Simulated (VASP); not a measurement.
A run of VASP 6.6.1:

The input INCAR:

```
SYSTEM = Rb
ALGO = Normal ; EDIFF = 1E-8
ENCUT = 520 ; GGA = PE
ISIF = 2 ; ISMEAR = -1
LASPH = .TRUE. ; LCHARG = .FALSE.
LEFG = .TRUE. ; LREAL = .FALSE.
LWAVE = .FALSE. ; NBANDS = 10
NELM = 100 ; PREC = Accurate
SIGMA = 0.08
```

KPOINTS

```
k-points
0
G
  10 10 10
  0 0 0
```

The input POSCAR:

```
Rb
1.0
    4.6855262949      0.0000000000      0.0000000000
    0.0000000000      4.6855262949      0.0000000000
    0.0000000000      0.0000000000      4.6855262949
Rb
1
Direct
    0.0000000000      0.0000000000      0.0000000000
```

Potentials or basis: VASP PAW PBE potentials, release 64 (Rb_sv).

Launch:

```sh
$ cat potpaw_PBE.64/Rb_sv/POTCAR > POTCAR
$ mpirun -np 1 vasp_std > vasp.out
```

Hardware: 1 thread of Intel Xeon 8259CL, on a shared host.

Task: Estimate the wall time of this run.

Result: Wall time 57 s on 1 thread of Intel Xeon 8259CL, on a shared host, peak memory 0.23 GiB. Counts: scf iterations 13, k points 56.
